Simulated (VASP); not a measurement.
# BeS (F-43m) in VASP: settings compared

The runs below take BeS through single point, with B3LYP, HF.

Program: VASP 6.6.1. These are calculated values, not measurements. Logs are shortened: lines on timing, memory, paths and dates and some standing lists are left out, and cuts for length are marked.

## 1. The cell of the first run

Symmetry: F-43m, No. 216, cubic system. Conventional cell: a = 4.898 Å, b = 4.898 Å, c = 4.898 Å, α = 90.00°, β = 90.00°, γ = 90.00°. Within 2.8 Å of S (site symmetry -43m) lie 4 Be at 2.12 Å. Be (site symmetry -43m) has 4 S at 2.12 Å within 2.8 Å.

## 2. Single point, B3LYP

POSCAR reads:

```
BeS
1.0
    0.0000000000      2.4488715341      2.4488715341
    2.4488715341      0.0000000000      2.4488715341
    2.4488715341      2.4488715341      0.0000000000
S Be
1 1
Direct
    0.7500000000      0.7500000000      0.7500000000
    0.0000000000      0.0000000000      0.0000000000
```

INCAR.step1 reads:

```
PREC     = Accurate       # precision mode
ENCUT    = 520            # plane-wave cutoff, eV
EDIFF    = 1E-5           # SCF threshold, eV
ISMEAR   = -1             # smearing method
SIGMA    = 0.05           # smearing width, eV
LREAL    = F              # projectors in reciprocal space
LASPH    = T              # aspherical terms in the spheres
NELM     = 100            # most SCF steps
ALGO     = Normal         # electronic algorithm
ISIF     = 2              # what is computed and relaxed
LWAVE    = T              # write WAVECAR
LCHARG   = F              # write CHGCAR
GGA      = PE             # functional
NBANDS   = 11             # bands
```

INCAR.step2 reads:

```
PREC     = Accurate       # precision mode
ENCUT    = 520            # plane-wave cutoff, eV
EDIFF    = 1E-6           # SCF threshold, eV
ISMEAR   = -1             # smearing method
SIGMA    = 0.05           # smearing width, eV
LREAL    = F              # projectors in reciprocal space
LASPH    = T              # aspherical terms in the spheres
NELM     = 100            # most SCF steps
ALGO     = Normal         # electronic algorithm
ISIF     = 2              # what is computed and relaxed
LWAVE    = F              # write WAVECAR
LCHARG   = F              # write CHGCAR
GGA      = B3             # functional
LHFCALC  = T              # exact exchange
AEXX     = 0.2            # exact-exchange fraction
AGGAX    = 0.72         
AGGAC    = 0.81         
ALDAC    = 0.19         
PRECFOCK = Normal       
ISTART   = 1            
NBANDS   = 11             # bands
```

KPOINTS reads:

```
regular mesh
0
Gamma
  5 5 5
```

Potentials or basis: VASP PAW PBE potentials, release 64 (S, Be).

The run is started by

```bash
cat potpaw_PBE.64/S/POTCAR potpaw_PBE.64/Be/POTCAR > POTCAR
cp INCAR.step1 INCAR
mpirun -np 1 vasp_std > vasp.out
cp INCAR.step2 INCAR
mpirun -np 1 vasp_std > vasp.out
```

OUTCAR:

```text
PREC = Accurate
   ENCUT = 520
   EDIFF = 1E-6
   ISMEAR = -1
   LREAL = F
   LASPH = T
   NELM = 100
   ISIF = 2
   GGA = B3
   LHFCALC = T
   AEXX = 0.2
   PRECFOCK = Normal
   ISTART = 1

 ion  position               nearest neighbor table
   1  0.750  0.750  0.750-   2 2.12   2 2.12   2 2.12   2 2.12
   2  0.000  0.000  0.000-   1 2.12   1 2.12   1 2.12   1 2.12

  LATTYP: Found a face centered cubic cell.
 ALAT       =     4.8977430682

  Lattice vectors:

 A1 = (   0.0000000000,   2.4488715341,   2.4488715341)
 A2 = (   2.4488715341,   0.0000000000,   2.4488715341)
 A3 = (   2.4488715341,   2.4488715341,   0.0000000000)

Analysis of symmetry for initial positions (statically):
=====================================================================
 Subroutine PRICEL returns:
 Original cell was already a primitive cell.

 Routine SETGRP: Setting up the symmetry group for a
 face centered cubic supercell.

 Subroutine GETGRP returns: Found 24 space group operations
 (whereof 24 operations were pure point group operations)
 out of a pool of 48 trial point group operations.

The static configuration has the point symmetry T_d .

Analysis of symmetry for dynamics (positions and initial velocities):
=====================================================================
 Subroutine PRICEL returns:
 Original cell was already a primitive cell.

 Routine SETGRP: Setting up the symmetry group for a
 face centered cubic supercell.

 Subroutine GETGRP returns: Found 24 space group operations
 (whereof 24 operations were pure point group operations)
 out of a pool of 48 trial point group operations.

The dynamic configuration has the point symmetry T_d .

 Subroutine INISYM returns: Found 24 space group operations
 (whereof 24 operations are pure point group operations),
 and found     1 'primitive' translations

----------------------------------------------------------------------------------------

                                     Primitive cell

  volume of cell :      29.3716

  direct lattice vectors                    reciprocal lattice vectors
     0.000000000  2.448871534  2.448871534    -0.204175676  0.204175676  0.204175676
     2.448871534  0.000000000  2.448871534     0.204175676 -0.204175676  0.204175676
     2.448871534  2.448871534  0.000000000     0.204175676  0.204175676 -0.204175676

  length of vectors
     3.463227336  3.463227336  3.463227336     0.353642644  0.353642644  0.353642644

  position of ions in fractional coordinates (direct lattice)
     0.750000000  0.750000000  0.750000000
     0.000000000  0.000000000  0.000000000

  ion indices of the primitive-cell ions
   primitive index   ion index
                 1           1
                 2           2

----------------------------------------------------------------------------------------

 KPOINTS: regular mesh

Automatic generation of k-mesh.
 Grid dimensions read from file:
 generate k-points for:    5    5    5

 Generating k-lattice:

  Cartesian coordinates                     Fractional coordinates (reciprocal lattice)
    -0.040835135  0.040835135  0.040835135     0.200000000  0.000000000  0.000000000
     0.040835135 -0.040835135  0.040835135     0.000000000  0.200000000  0.000000000
     0.040835135  0.040835135 -0.040835135     0.000000000  0.000000000  0.200000000

  Length of vectors
     0.070728529  0.070728529  0.070728529

  Shift w.r.t. Gamma in fractional coordinates (k-lattice)
     0.000000000  0.000000000  0.000000000

 Subroutine IBZKPT returns following result:
 ===========================================

 Found     10 irreducible k-points:

 Following reciprocal coordinates:
            Coordinates               Weight
  0.000000  0.000000  0.000000      1.000000
  0.200000  0.000000  0.000000      8.000000
  0.400000  0.000000  0.000000      8.000000
  0.200000  0.200000  0.000000      6.000000
  0.400000  0.200000  0.000000     24.000000
 -0.400000  0.200000  0.000000     24.000000
 -0.200000  0.200000  0.000000     12.000000
  0.400000  0.400000  0.000000      6.000000
 -0.400000  0.400000  0.000000     12.000000
 -0.400000  0.400000  0.200000     24.000000
   k-points           NKPTS =     10   k-points in BZ     NKDIM =    125   number of bands    NBANDS=     11
   number of dos      NEDOS =    301   number of ions     NIONS =      2
   total plane-waves  NPLWV =  21952
   dimension x,y,z NGX =    28 NGY =   28 NGZ =   28
   dimension x,y,z NGXF=    56 NGYF=   56 NGZF=   56
   ions per type =               1   1
   NGX,Y,Z   is equivalent  to a cutoff of  13.44, 13.44, 13.44 a.u.
   NGXF,Y,Z  is equivalent  to a cutoff of  26.88, 26.88, 26.88 a.u.
 SYSTEM =  unknown system
   PREC   = accura    normal or accurate (medium, high low for compatibility)
   ISTART =      1    job   : 0-new  1-cont  2-samecut
   ICHARG =      0    charge: 1-file 2-atom 10-const
   ISPIN  =      1    spin polarized calculation?
   LNONCOLLINEAR =      F non collinear calculations
   LSORBIT =      F    spin-orbit coupling
   LASPH  =      T    aspherical Exc in radial PAW
   ENCUT  =  520.0 eV  38.22 Ry    6.18 a.u.   6.44  6.44  6.44*2*pi/ulx,y,z
   NELM   =    100;   NELMIN=  2; NELMDL=  0     # of ELM steps
   EDIFF  = 0.1E-05   stopping-criterion for ELM
   LREAL  =      F    real-space projection
   EDIFFG = 0.1E-04   stopping-criterion for IOM
   NSW    =      0    number of steps for IOM
   IBRION =     -1    ionic relax: 0-MD 1-quasi-New 2-CG
   NFREE  =      0    steps in history (QN), initial steepest desc. (CG)
   ISIF   =      2    stress and relaxation
   ISYM   =      3    0-nonsym 1-usesym 2-fastsym
   POTIM  = 0.5000    time-step for ionic-motion
   TEBEG  =    0.0;   TEEND  =   0.0 temperature during run
   PSTRESS=    0.0 pullay stress
   NELECT =       8.0000    total number of electrons
   NUPDOWN=      -1.0000    fix difference up-down
   EMIN   =  10.00;   EMAX   =-10.00  energy-range for DOS
   EFERMI =   0.00;   METHOD = LEGACY
   ISMEAR =    -1;   SIGMA  =   0.05  broadening in eV -4-tet -1-fermi 0-gaus
   EFERMI_NEDOS =   21; number of points for ismear=-14 and -15
   IALGO  =     38    algorithm
   IMIX   =      1    mixing-type and parameters
     AMIX     =   0.40;   BMIX     =  1.00
     AMIX_MAG =   1.60;   BMIX_MAG =  1.00
  volume/ion in A,a.u.               =      14.69        99.10
  Fermi-wavevector in a.u.,A,eV,Ry     =   1.061196  2.005369 15.322015  1.126136
  Thomas-Fermi vector in A             =   2.196603
   LORBIT       =      0    0 simple, 1 ext, 2 COOP (PROOUT), +10 PAW based schemes
   GGA     = B3    functional components
   LHFCALC =     T    Hartree Fock is set to
   PRECFOCK=normal    Normal, Fast or Accurate (Low or Medium for compatibility)
   ENCUT4O =  -1.0   cutoff for four orbital integrals eV
   NKREDX  =     1    reduce k-point grid by
   NKREDY  =     1    reduce k-point grid by
   NKREDZ  =     1    reduce k-point grid by
   AEXX    =    0.2000 exact exchange contribution
   HFSCREEN=    0.0000 screening length (either q_TF or 0.3 A-1)
   HFSCREENC=   0.0000 screening length for correlation (either q_TF or 0.3 A-1)
   ENCUTFOCK=  -1.0 apply spherical cutoff to Coloumb kernel
   IVDW    =     0    specifies the selected vdW correction
   LEPSILON=     F    determine dielectric tensor
   LRPA    =     F    only Hartree local field effects (RPA)
 non-spin polarized calculation
  energy-cutoff  :      520.00
  volume of cell :       29.37
 maximum number of plane-waves:       801
 NGX is ok and might be reduce to    28

 number of electron       7.9999999 magnetization

 Free energy of the ion-electron system (eV)
  ---------------------------------------------------
  ext. energy  EPLUGINS =         0.00000000
  ---------------------------------------------------
  free energy    TOTEN  =       -10.95832192 eV

  energy without entropy =      -10.95832192  energy(sigma->0) =      -10.95832192

 E-fermi :   4.2599     XC(G=0):  -7.6009

 val. band max:        3.2007182581   @ k =   0.0000   0.0000   0.0000
 cond. band min:       8.2946255180   @ k =   0.4000   0.4000   0.0000
 fundamental gap:      5.0939072599
 Fermi energy:         4.2598613447

 k-point     1 :       0.0000    0.0000    0.0000
  band No.  band energies     occupation
      1     -11.3504      2.00000
      2       3.2007      2.00000
      3       3.2007      2.00000
      4       3.2007      2.00000
      5      10.5687      0.00000
      6      10.5687      0.00000
      7      10.5687      0.00000
      8      10.6154      0.00000
      9      17.8918      0.00000
     10      17.8918      0.00000
     11      19.7931      0.00000

 k-point     2 :       0.2000    0.0000    0.0000
  band No.  band energies     occupation
      1     -10.9004      2.00000
      2       0.7059      2.00000
      3       2.7682      2.00000
      4       2.7682      2.00000
      5      10.3887      0.00000
      6      11.3052      0.00000
      7      11.3052      0.00000
      8      13.2666      0.00000
      9      16.8646      0.00000
     10      16.8646      0.00000
     11      19.4564      0.00000

 k-point     3 :       0.4000    0.0000    0.0000
  band No.  band energies     occupation
      1      -9.9391      2.00000
      2      -2.2588      2.00000
      3       2.2262      2.00000
      4       2.2262      2.00000
      5      10.2766      0.00000
      6      11.5601      0.00000
      7      11.5601      0.00000
      8      15.9625      0.00000
      9      18.7238      0.00000
     10      18.7238      0.00000
     11      19.5390      0.00000

 k-point     4 :       0.2000    0.2000    0.0000
  band No.  band energies     occupation
      1     -10.7505      2.00000
      2       1.1308      2.00000
      3       1.9978      2.00000
      4       1.9978      2.00000
      5       9.6482      0.00000
      6      12.0432      0.00000
      7      12.7150      0.00000
      8      12.7150      0.00000
      9      15.4086      0.00000
     10      18.7604      0.00000
     11      21.2913      0.00000

 k-point     5 :       0.4000    0.2000    0.0000
  band No.  band energies     occupation
      1      -9.9306      2.00000
      2      -1.2659      2.00000
      3       1.1753      2.00000
      4       1.4453      2.00000
      5       9.8648      0.00000
      6      12.4014      0.00000
      7      13.1285      0.00000
      8      13.5781      0.00000
      9      18.4191      0.00000
     10      20.0327      0.00000
     11      20.8154      0.00000

 k-point     6 :      -0.4000    0.2000    0.0000
  band No.  band energies     occupation
      1      -9.5065      2.00000
      2      -2.2152      2.00000
      3       0.3869      2.00000
      4       1.6994      2.00000
      5      10.3318      0.00000
      6      12.7401      0.00000
      7      13.0112      0.00000
      8      15.6814      0.00000
      9      17.4099      0.00000
     10      18.0922      0.00000
     11      22.2072      0.00000

 k-point     7 :      -0.2000    0.2000    0.0000
  band No.  band energies     occupation
      1     -10.2545      2.00000
      2      -0.6445      2.00000
      3       0.8490      2.00000
      4       2.5075      2.00000
      5      11.1681      0.00000
      6      12.0232      0.00000
      7      12.2735      0.00000
      8      13.6445      0.00000
      9      15.6513      0.00000
     10      19.4938      0.00000
     11      20.5288      0.00000

 k-point     8 :       0.4000    0.4000    0.0000
  band No.  band energies     occupation
      1      -9.4641      2.00000
      2      -1.5296      2.00000
      3       0.6961      2.00000
      4       0.6961      2.00000
      5       8.2946      0.00000
      6      10.0337      0.00000
      7      16.6258      0.00000
      8      16.6258      0.00000
      9      19.2729      0.00000
     10      20.9223      0.00000
     11      22.6090      0.00000

 k-point     9 :      -0.4000    0.4000    0.0000
  band No.  band energies     occupation
      1      -9.1660      2.00000
      2      -1.6820      2.00000
      3      -0.5973      2.00000
      4       0.8163      2.00000
      5       8.9707      0.00000
      6      11.4934      0.00000
      7      16.2010      0.00000
      8      16.7509      0.00000
      9      17.7164      0.00000
     10      19.1843      0.00000
     11      22.2965      0.00000

 k-point    10 :      -0.4000    0.4000    0.2000
  band No.  band energies     occupation
      1      -9.3110      2.00000
      2      -1.5051      2.00000
      3      -0.3833      2.00000
      4       0.6047      2.00000
      5      10.9395      0.00000
      6      12.1321      0.00000
      7      13.0406      0.00000
      8      16.1956      0.00000
      9      17.1419      0.00000
     10      19.7042      0.00000
     11      22.3371      0.00000

------------------------ aborting loop because EDIFF is reached ----------------------------------------

  FORCE on cell =-STRESS in cart. coord.  units (eV):
  Direction    XX          YY          ZZ          XY          YZ          ZX
  --------------------------------------------------------------------------------------
  -------------------------------------------------------------------------------------
  Total       -0.0498750     -0.0498750     -0.0498750     -0.0000000     -0.0000000     -0.0000000
  in kB       -2.7206028     -2.7206028     -2.7206028     -0.0000000     -0.0000000     -0.0000000
  external PRESSURE =      -2.7206028 kB  Pullay stress =       0.0000000 kB

 VOLUME and BASIS-vectors are now :
 -----------------------------------------------------------------------------
  energy-cutoff  :      520.00
  volume of cell :       29.37
      direct lattice vectors                 reciprocal lattice vectors
     0.000000000  2.448871534  2.448871534    -0.204175676  0.204175676  0.204175676
     2.448871534  0.000000000  2.448871534     0.204175676 -0.204175676  0.204175676
     2.448871534  2.448871534  0.000000000     0.204175676  0.204175676 -0.204175676

 POSITION                                       TOTAL-FORCE (eV/Angst)
 -----------------------------------------------------------------------------------
      3.67331      3.67331      3.67331         0.000000      0.000000      0.000000
      0.00000      0.00000      0.00000        -0.000000     -0.000000     -0.000000
 -----------------------------------------------------------------------------------
    total drift:                                0.000000      0.000000      0.000000

  FREE ENERGIE OF THE ION-ELECTRON SYSTEM (eV)
  ---------------------------------------------------
  free  energy   TOTEN  =       -10.9583219189 eV

  energy  without entropy=      -10.9583219189  energy(sigma->0) =      -10.95832192
```

It took 1.9 min on 1 thread of AMD EPYC 7R13 (Zen 3), shared host; peak memory 0.13 GiB.

What came out:

```
Free energy            : -10.9583 eV
Pressure               : -0.3 GPa
Band gap on the k mesh : 5.09 eV (least direct gap 7.37 eV)
```

Levels at points of the mesh, in eV from the valence-band top:
```tsv
k point	band 2	band 3	band 4	band 5	band 6	band 7
(0.00, 0.00, 0.00)	0.00	0.00	0.00	7.37	7.37	7.37
```

Caveat: the k points lie up to 0.44 Å⁻¹ apart; the PAW data sets were made with another functional, which shifts forces and pressure a little; an odd mesh through Γ misses points on the zone boundary, where band edges can lie.

## 3. Single point, HF

This run uses another cell than the first one, of 15.13 Å³/atom.

POSCAR reads:

```
BeS
1.0
    0.0000000000      2.4732774992      2.4732774992
    2.4732774992      0.0000000000      2.4732774992
    2.4732774992      2.4732774992      0.0000000000
S Be
1 1
Direct
    0.7500000000      0.7500000000      0.7500000000
    0.0000000000      0.0000000000      0.0000000000
```

INCAR.step1 reads:

```
SYSTEM = BeS
  PREC = Accurate
  ENCUT = 520
  EDIFF = 1E-5
  ISMEAR = -1
  SIGMA = 0.05
  LREAL = .FALSE.
  LASPH = .TRUE.
  NELM = 100
  ALGO = Normal
  ISIF = 2
  LWAVE = .TRUE.
  LCHARG = .FALSE.
  NBANDS = 11
  GGA = PE
```

INCAR.step2 reads:

```
SYSTEM = BeS
  PREC = Accurate
  ENCUT = 520
  EDIFF = 1E-6
  ISMEAR = -1
  SIGMA = 0.05
  LREAL = .FALSE.
  LASPH = .TRUE.
  NELM = 100
  ALGO = Normal
  ISIF = 2
  LWAVE = .FALSE.
  LCHARG = .FALSE.
  GGA = PE
  LHFCALC = .TRUE.
  AEXX = 1.0
  ALDAC = 0.0
  AGGAC = 0.0
  PRECFOCK = Normal
  NBANDS = 11
  ISTART = 1
```

KPOINTS reads:

```
regular mesh
0
G
  5 5 5
  0 0 0
```

Potentials or basis: VASP PAW PBE potentials, release 64 (S, Be).

The run is started by

```bash
cat potpaw_PBE.64/S/POTCAR potpaw_PBE.64/Be/POTCAR > POTCAR
cp INCAR.step1 INCAR
mpirun -np 1 vasp_std > vasp.out
cp INCAR.step2 INCAR
mpirun -np 1 vasp_std > vasp.out
```

It took 2.9 min on 1 thread of AMD EPYC 7R13 (Zen 3), shared host; peak memory 0.13 GiB.

The run converged. Its results:

- Free energy: -16.0030 eV
- Pressure: -0.8 GPa
- Band gap on the k mesh: 10.97 eV (least direct gap 13.67 eV)

Levels at points of the mesh, in eV from the valence-band top:
| k point | band 2 | band 3 | band 4 | band 5 | band 6 | band 7 |
| --- | --- | --- | --- | --- | --- | --- |
| (0.00, 0.00, 0.00) | 0.00 | 0.00 | 0.00 | 13.67 | 13.97 | 13.97 |

Caveat: the k points lie up to 0.44 Å⁻¹ apart; the PAW data sets were made with another functional, which shifts forces and pressure a little; an odd mesh through Γ misses points on the zone boundary, where band edges can lie.
